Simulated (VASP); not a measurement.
# Si (C2/m) in VASP: a series of runs

Si is run at these levels: r2SCAN; tasks: single point.

All numbers are computed with VASP 6.6.1; they aren't measurements. Logs are shortened: lines on timing, memory, paths and dates and some standing lists are left out, and cuts for length are marked.

## Step 1: The cell of the first run

Symmetry: C2/m, No. 12, monoclinic system. The conventional cell has a = 6.652 Å, b = 3.840 Å, c = 9.423 Å, α = 90.00°, β = 93.37°, γ = 90.00°. Within 3.1 Å of Si (site symmetry m) lie 4 Si at 2.35 Å. Within 3.1 Å of Si (site symmetry m) lie 4 Si at 2.35 Å. Si (site symmetry m) has 4 Si at 2.35 to 2.42 Å within 3.1 Å.

## Step 2: Single point, r2SCAN (the part above a cut slid along it)

The input, POSCAR:

```
Si
1.0
    2.7154700000     -2.7154700000      0.0000000000
    2.7154700000      0.0000000000     -2.7154700000
    5.8833373020      5.2047413490      5.2047413490
Si
6
Direct
    0.6215486100      0.6215486100      0.5416333333
    0.9826486100     -0.0173513900      0.2083000000
    0.2604486100      0.2604486100      0.8749666667
    0.6007236100      0.6007236100      0.7916333333
    0.9618236100      0.9618236100      0.4583000000
    0.3229236100      0.3229236100      0.1249666667
```

The input, INCAR.step1:

```
PREC = Accurate
ENCUT = 520
ISMEAR = 0
SIGMA = 0.05
LREAL = False
LASPH = True
NELM = 100
NBANDS = 21
GGA = PE
ALGO = Normal
EDIFF = 1E-4
LWAVE = True
LCHARG = False
```

The input, INCAR.step2:

```
PREC = Accurate
ENCUT = 520
EDIFF = 1E-6
ISMEAR = 0
SIGMA = 0.05
LREAL = False
LASPH = True
NELM = 100
ALGO = Normal
ISIF = 2
LWAVE = False
LCHARG = True
METAGGA = R2SCAN
LMIXTAU = True
LELF = True
LVHAR = True
NBANDS = 21
ISTART = 1
```

The input, KPOINTS:

```
Automatic mesh
0
Gamma
  8 8 3
```

Potentials or basis: VASP PAW PBE potentials, release 64 (Si).

Command:

```bash
cat potpaw_PBE.64/Si/POTCAR > POTCAR
cp INCAR.step1 INCAR
mpirun -np 1 vasp_std > vasp.out
cp INCAR.step2 INCAR
mpirun -np 1 vasp_std > vasp.out
```

OUTCAR:

```text
PREC = Accurate
   ENCUT = 520
   EDIFF = 1E-6
   ISMEAR = 0
   LREAL = False
   LASPH = True
   NELM = 100
   ISIF = 2
   METAGGA = R2SCAN
   ISTART = 1

 ion  position               nearest neighbor table
   1  0.622  0.622  0.542-   5 2.35   5 2.35   5 2.35   4 2.35
   2  0.983  0.983  0.208-   6 2.35   6 2.35   6 2.35   5 2.35
   3  0.260  0.260  0.875-   4 2.35   4 2.35   4 2.35   6 2.42
   4  0.601  0.601  0.792-   1 2.35   3 2.35   3 2.35   3 2.35
   5  0.962  0.962  0.458-   1 2.35   1 2.35   1 2.35   2 2.35
   6  0.323  0.323  0.125-   2 2.35   2 2.35   2 2.35   3 2.42

  LATTYP: Found a base centered monoclinic cell.
 ALAT       =     6.6515159118
 B/A-ratio  =     0.5773502692
 C/A-ratio  =     1.4166647063
 COS(beta)  =    -0.0588000814

  Lattice vectors:

 A1 = (  -2.7154700000,   2.7154700000,   0.0000000000)
 A2 = (  -2.7154700000,   0.0000000000,   2.7154700000)
 A3 = (   5.8833373020,   5.2047413490,   5.2047413490)

Analysis of symmetry for initial positions (statically):
=====================================================================
 Subroutine PRICEL returns:
 Original cell was already a primitive cell.

 Routine SETGRP: Setting up the symmetry group for a
 base centered monoclinic supercell.

 Subroutine GETGRP returns: Found  4 space group operations
 (whereof  2 operations were pure point group operations)
 out of a pool of  4 trial point group operations.

The static configuration has the point symmetry C_1h.
 The point group associated with its full space group is C_2h.

Analysis of symmetry for dynamics (positions and initial velocities):
=====================================================================
 Subroutine PRICEL returns:
 Original cell was already a primitive cell.

 Routine SETGRP: Setting up the symmetry group for a
 base centered monoclinic supercell.

 Subroutine GETGRP returns: Found  4 space group operations
 (whereof  2 operations were pure point group operations)
 out of a pool of  4 trial point group operations.

The dynamic configuration has the point symmetry C_1h.
 The point group associated with its full space group is C_2h.

 Subroutine INISYM returns: Found  4 space group operations
 (whereof  2 operations are pure point group operations),
 and found     1 'primitive' translations

----------------------------------------------------------------------------------------

                                     Primitive cell

  volume of cell :     120.1396

  direct lattice vectors                    reciprocal lattice vectors
     2.715470000 -2.715470000  0.000000000     0.117640777 -0.250619598  0.117640777
     2.715470000  0.000000000 -2.715470000     0.117640777  0.117640777 -0.250619598
     5.883337302  5.204741349  5.204741349     0.061376729  0.061376729  0.061376729

  length of vectors
     3.840254502  3.840254502  9.422967836     0.300813709  0.300813709  0.106307613

  position of ions in fractional coordinates (direct lattice)
     0.621548610  0.621548610  0.541633333
     0.982648610  0.982648610  0.208300000
     0.260448610  0.260448610  0.874966667
     0.600723610  0.600723610  0.791633333
     0.961823610  0.961823610  0.458300000
     0.322923610  0.322923610  0.124966667

  ion indices of the primitive-cell ions
   primitive index   ion index
                 1           1
                 2           2
                 3           3
                 4           4
                 5           5
                 6           6

----------------------------------------------------------------------------------------

 KPOINTS: Automatic mesh

Automatic generation of k-mesh.
 Grid dimensions read from file:
 generate k-points for:    8    8    3

 Generating k-lattice:

  Cartesian coordinates                     Fractional coordinates (reciprocal lattice)
     0.014705097 -0.031327450  0.014705097     0.125000000  0.000000000  0.000000000
     0.014705097  0.014705097 -0.031327450     0.000000000  0.125000000  0.000000000
     0.020458910  0.020458910  0.020458910     0.000000000  0.000000000  0.333333333

  Length of vectors
     0.037601714  0.037601714  0.035435871

  Shift w.r.t. Gamma in fractional coordinates (k-lattice)
     0.000000000  0.000000000  0.000000000

 Subroutine IBZKPT returns following result:
 ===========================================

 Found     57 irreducible k-points:

 Following reciprocal coordinates:
            Coordinates               Weight
  0.000000  0.000000  0.000000      1.000000
  0.125000  0.000000  0.000000      4.000000
  0.250000  0.000000  0.000000      4.000000
  0.375000  0.000000  0.000000      4.000000
  0.500000  0.000000  0.000000      2.000000
  0.125000  0.125000  0.000000      2.000000
[... 16 lines left out ...]
  0.125000  0.000000  0.333333      4.000000
  0.250000  0.000000  0.333333      4.000000
 [... further k-points ...]
   k-points           NKPTS =     57   k-points in BZ     NKDIM =     57   number of bands    NBANDS=     21
   number of dos      NEDOS =    301   number of ions     NIONS =      6
   total plane-waves  NPLWV =  63000
   dimension x,y,z NGX =    30 NGY =   30 NGZ =   70
   dimension x,y,z NGXF=    60 NGYF=   60 NGZF=  140
   ions per type =               6
   NGX,Y,Z   is equivalent  to a cutoff of  12.99, 12.99, 12.35 a.u.
   NGXF,Y,Z  is equivalent  to a cutoff of  25.97, 25.97, 24.70 a.u.
 SYSTEM =  unknown system
   PREC   = accura    normal or accurate (medium, high low for compatibility)
   ISTART =      1    job   : 0-new  1-cont  2-samecut
   ICHARG =      0    charge: 1-file 2-atom 10-const
   ISPIN  =      1    spin polarized calculation?
   LNONCOLLINEAR =      F non collinear calculations
   LSORBIT =      F    spin-orbit coupling
   LASPH  =      T    aspherical Exc in radial PAW
   ENCUT  =  520.0 eV  38.22 Ry    6.18 a.u.   7.14  7.14 17.52*2*pi/ulx,y,z
   NELM   =    100;   NELMIN=  2; NELMDL=  0     # of ELM steps
   EDIFF  = 0.1E-05   stopping-criterion for ELM
   LREAL  =      F    real-space projection
   EDIFFG = 0.1E-04   stopping-criterion for IOM
   NSW    =      0    number of steps for IOM
   IBRION =     -1    ionic relax: 0-MD 1-quasi-New 2-CG
   NFREE  =      0    steps in history (QN), initial steepest desc. (CG)
   ISIF   =      2    stress and relaxation
   ISYM   =      2    0-nonsym 1-usesym 2-fastsym
   POTIM  = 0.5000    time-step for ionic-motion
   TEBEG  =    0.0;   TEEND  =   0.0 temperature during run
   PSTRESS=    0.0 pullay stress
   NELECT =      24.0000    total number of electrons
   NUPDOWN=      -1.0000    fix difference up-down
   EMIN   =  10.00;   EMAX   =-10.00  energy-range for DOS
   EFERMI =   0.00;   METHOD = LEGACY
   ISMEAR =     0;   SIGMA  =   0.05  broadening in eV -4-tet -1-fermi 0-gaus
   EFERMI_NEDOS =   21; number of points for ismear=-14 and -15
   IALGO  =     38    algorithm
   IMIX   =      4    mixing-type and parameters
     AMIX     =   0.40;   BMIX     =  1.00
     AMIX_MAG =   1.60;   BMIX_MAG =  1.00
  volume/ion in A,a.u.               =      20.02       135.12
  Fermi-wavevector in a.u.,A,eV,Ry     =   0.957010  1.808487 12.461143  0.915868
  Thomas-Fermi vector in A             =   2.085990
   LORBIT       =      0    0 simple, 1 ext, 2 COOP (PROOUT), +10 PAW based schemes
   METAGGA = R2SCAN    functional components
   LHFCALC =     F    Hartree Fock is set to
   AEXX    =    0.0000 exact exchange contribution
   IVDW    =     0    specifies the selected vdW correction
   LEPSILON=     F    determine dielectric tensor
   LRPA    =     F    only Hartree local field effects (RPA)
 non-spin polarized calculation
 Gauss-broadening in eV      SIGMA  =   0.05
  energy-cutoff  :      520.00
  volume of cell :      120.14
 maximum number of plane-waves:      3259
 NGX is ok and might be reduce to    30

 number of electron      24.0000000 magnetization

 Free energy of the ion-electron system (eV)
  ---------------------------------------------------
  ext. energy  EPLUGINS =         0.00000000
  ---------------------------------------------------
  free energy    TOTEN  =       -52.45263364 eV

  energy without entropy =      -52.45263328  energy(sigma->0) =      -52.45263346

 E-fermi :   6.2488     XC(G=0):  -9.8632

 val. band max:        6.1191340181   @ k =   0.0000   0.0000   0.0000
 cond. band min:       6.3846401236   @ k =   0.5000   0.0000   0.0000
 fundamental gap:      0.2655061055
 Fermi energy:         6.2488178772

 k-point     1 :       0.0000    0.0000    0.0000
  band No.  band energies     occupation
      1      -6.7777      2.00000
      2      -5.3478      2.00000
      3      -5.3166      2.00000
      4       0.1911      2.00000
      5       0.2775      2.00000
      6       4.6246      2.00000
[... 13 lines left out ...]
     20       9.4649      0.00000
     21       9.7539      0.00000

 k-point     2 :       0.1250    0.0000    0.0000
  band No.  band energies     occupation
      1      -6.5863      2.00000
      2      -5.1764      2.00000
      3      -5.1127      2.00000
      4       0.2354      2.00000
      5       0.3610      2.00000
      6       3.2419      2.00000
[... 13 lines left out ...]
     20      10.0023      0.00000
     21      10.4706      0.00000

 k-point     3 :       0.2500    0.0000    0.0000
  band No.  band energies     occupation
      1      -6.0233      2.00000
      2      -4.6766      2.00000
      3      -4.5227      2.00000
      4       0.0294      2.00000
      5       0.1961      2.00000
      6       1.9035      2.00000
[... 13 lines left out ...]
     20      11.4794      0.00000
     21      11.5964      0.00000

 k-point     4 :       0.3750    0.0000    0.0000
  band No.  band energies     occupation
      1      -5.1399      2.00000
      2      -4.0389      2.00000
      3      -3.5730      2.00000
      4      -1.1288      2.00000
      5      -0.8631      2.00000
      6       0.1202      2.00000
[... 13 lines left out ...]
     20      11.4524      0.00000
     21      11.6846      0.00000

 k-point     5 :       0.5000    0.0000    0.0000
  band No.  band energies     occupation
      1      -4.2005      2.00000
      2      -4.1333      2.00000
      3      -2.3452      2.00000
      4      -2.2882      2.00000
      5      -1.3018      2.00000
      6      -1.1589      2.00000
[... 13 lines left out ...]
     20      11.1982      0.00000
     21      12.2537      0.00000

 k-point     6 :       0.1250    0.1250    0.0000
  band No.  band energies     occupation
      1      -6.5844      2.00000
      2      -5.1959      2.00000
      3      -5.0929      2.00000
      4       0.2170      2.00000
      5       0.3615      2.00000
      6       3.2491      2.00000
[... 13 lines left out ...]
     20       9.8710      0.00000
     21      10.6702      0.00000

 k-point     7 :       0.2500    0.1250    0.0000
  band No.  band energies     occupation
      1      -6.2045      2.00000
      2      -4.8548      2.00000
      3      -4.6991      2.00000
      4       0.1894      2.00000
      5       0.2960      2.00000
      6       2.3525      2.00000
[... 13 lines left out ...]
     20      10.3386      0.00000
     21      11.1972      0.00000
[... 291 lines left out ...]
      1      -3.6973      2.00000
      2      -3.4621      2.00000
      3      -2.9278      2.00000
      4      -1.9953      2.00000
      5      -1.0666      2.00000
      6      -0.9570      2.00000
[... 13 lines left out ...]
     20      12.0402      0.00000
     21      13.2608      0.00000

 k-point    21 :       0.5000    0.5000    0.0000
  band No.  band energies     occupation
      1      -4.2102      2.00000
      2      -3.9492      2.00000
      3      -2.6161      2.00000
      4      -2.5517      2.00000
      5      -1.1024      2.00000
      6      -0.9093      2.00000
[... 13 lines left out ...]
     20      10.7250      0.00000
     21      13.0428      0.00000

 k-point    22 :       0.0000    0.0000    0.3333
  band No.  band energies     occupation
      1      -6.6079      2.00000
      2      -6.1092      2.00000
      3      -4.5071      2.00000
      4      -1.2271      2.00000
      5       2.2386      2.00000
      6       4.3330      2.00000
[... 13 lines left out ...]
     20       9.5169      0.00000
     21       9.5791      0.00000

 k-point    23 :       0.1250    0.0000    0.3333
  band No.  band energies     occupation
      1      -6.4280      2.00000
      2      -5.8991      2.00000
      3      -4.3369      2.00000
      4      -1.1065      2.00000
      5       2.1925      2.00000
      6       3.2398      2.00000
[... 13 lines left out ...]
     20       9.9766      0.00000
     21      10.5254      0.00000

 k-point    24 :       0.2500    0.0000    0.3333
  band No.  band energies     occupation
      1      -5.8847      2.00000
      2      -5.3120      2.00000
      3      -3.8237      2.00000
      4      -0.9729      2.00000
      5       1.3532      2.00000
      6       1.5480      2.00000
[... 13 lines left out ...]
     20      11.7081      0.00000
     21      12.0124      0.00000

 [... further k-points ...]
[... 5 lines left out ...]
  --------------------------------------------------------------------------------------
  -------------------------------------------------------------------------------------
  Total       -2.5736952      1.3940016      1.3940016     -0.6407884      1.0518546     -0.6407876
  in kB      -34.3226975     18.5903500     18.5903500     -8.5455282     14.0274910     -8.5455185
  external PRESSURE =       0.9526675 kB  Pullay stress =       0.0000000 kB

 VOLUME and BASIS-vectors are now :
 -----------------------------------------------------------------------------
  energy-cutoff  :      520.00
  volume of cell :      120.14
      direct lattice vectors                 reciprocal lattice vectors
     2.715470000 -2.715470000  0.000000000     0.117640777 -0.250619598  0.117640777
     2.715470000  0.000000000 -2.715470000     0.117640777  0.117640777 -0.250619598
     5.883337302  5.204741349  5.204741349     0.061376729  0.061376729  0.061376729

 POSITION                                       TOTAL-FORCE (eV/Angst)
 -----------------------------------------------------------------------------------
      6.56220      1.13126      1.13126         0.131491     -0.081216     -0.081216
      6.56220     -1.58421     -1.58421         0.111944     -0.031048     -0.031048
      6.56220      3.84673      3.84673         0.718578     -0.084755     -0.084755
      7.91994      2.48900      2.48900        -0.111944      0.031048      0.031048
      7.91994     -0.22647     -0.22647        -0.131491      0.081216      0.081216
      2.48900     -0.22647     -0.22647        -0.718578      0.084755      0.084755
 -----------------------------------------------------------------------------------
    total drift:                               -0.000009     -0.000010     -0.000010

  FREE ENERGIE OF THE ION-ELECTRON SYSTEM (eV)
  ---------------------------------------------------
  free  energy   TOTEN  =       -52.4526336417 eV

  energy  without entropy=      -52.4526332823  energy(sigma->0) =      -52.45263346
```

It took 7.8 min on 1 thread of Oxide Virtual Turin-like, shared host; peak memory 0.26 GiB.

What came out:

```yaml
Free_energy: -52.4526 eV
Pressure: 0.1 GPa
Largest_force: 0.729 eV/Å
Band_gap_on_the_k_mesh: 0.27 eV (least direct gap 1.45 eV)
```

Forces in eV/Å, atoms in the order of the input:
```
Si   0.131 -0.081 -0.081
Si   0.112 -0.031 -0.031
Si   0.719 -0.085 -0.085
Si  -0.112  0.031  0.031
Si  -0.131  0.081  0.081
Si  -0.719  0.085  0.085
```

Stress tensor (GPa, compression positive):
```
-3.43 -0.85 -0.85
-0.85  1.86  1.40
-0.85  1.40  1.86
```

Levels at points of the mesh, in eV from the valence-band top:
| k point | band 8 | band 9 | band 10 | band 11 | band 12 | band 13 | band 14 | band 15 | band 16 | band 17 |
| --- | --- | --- | --- | --- | --- | --- | --- | --- | --- | --- |
| (0.00, 0.00, 0.00) | -1.43 | -1.29 | -0.62 | -0.52 | 0.00 | 1.71 | 1.79 | 2.26 | 2.38 | 2.46 |
| (0.50, 0.00, 0.00) | -3.34 | -3.13 | -3.09 | -2.21 | -2.20 | 0.27 | 0.61 | 1.74 | 1.99 | 3.96 |
| (0.50, 0.50, 0.00) | -3.53 | -3.39 | -2.80 | -2.30 | -2.24 | 0.51 | 0.96 | 1.86 | 1.94 | 3.20 |

Caveat: the cell differs from its parent crystal (the part above a cut slid along it); the stress differs along the axes, from -3 to 2 GPa; the PAW data sets were made with another functional, which shifts forces and pressure a little. A k mesh can miss the band edges.

[end of part 1 of 2]

The gap in the log of VASP goes by the Fermi energy; the results here count the filled bands.